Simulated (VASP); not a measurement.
**P: single point with r2SCAN**

Crystal: P.

```
P
1.0
     1.65383   -5.49841    0.00000
     1.65383    5.49841    0.00000
     0.00000    0.00000    4.54689
P
4
Direct
  0.09551 0.90449 0.91181
  0.59551 0.40449 0.58819
  0.90449 0.09551 0.08819
  0.40449 0.59551 0.41181
```

```
Program                : VASP 6.6.1
Task                   : single point
Functional             : r2SCAN
Potentials or basis    : VASP PAW PBE potentials, release 64 (P)
Cutoff                 : 520 eV
k mesh                 : 10 × 10 × 7
Occupations            : fermi-dirac, width 0.1 eV
Spin                   : no spin polarisation
Dipole correction      : no
Further INCAR settings : ALGO = Normal; EDIFF = 1e-07; NBANDS = 18
```

- Pressure: -0.7 GPa
- Largest force: 0.100 eV/Å
- Band gap on the k mesh: 0.29 eV

Forces in eV/Å, atoms in the order of the input:
```
P    0.000  0.035 -0.093
P    0.000  0.035  0.093
P    0.000 -0.035  0.093
P    0.000 -0.035 -0.093
```

Stress tensor (GPa, compression positive):
```
-1.09  0.00  0.00
 0.00 -0.29  0.00
 0.00  0.00 -0.71
```

Levels at points of the mesh, in eV from the valence-band top:
```csv
k point,band 7,band 8,band 9,band 10,band 11,band 12,band 13,band 14
"(0.00, 0.00, 0.00)",-4.28,-2.85,-2.71,-1.23,0.77,1.29,2.17,3.00
"(0.50, 0.00, 0.00)",-3.52,-3.52,-2.69,-2.69,0.91,0.91,1.70,1.70
"(0.50, 0.50, 0.00)",-4.38,-2.55,-1.66,0.00,0.29,1.05,2.39,2.89
```

It took 15 min on 1 thread of Intel(R) Xeon(R) 6975P-C (Granite Rapids), with other jobs on the host, peak memory 0.36 GiB.

Caveat: the PAW data sets were made with another functional, which shifts forces and pressure a little. A k mesh can miss the band edges.
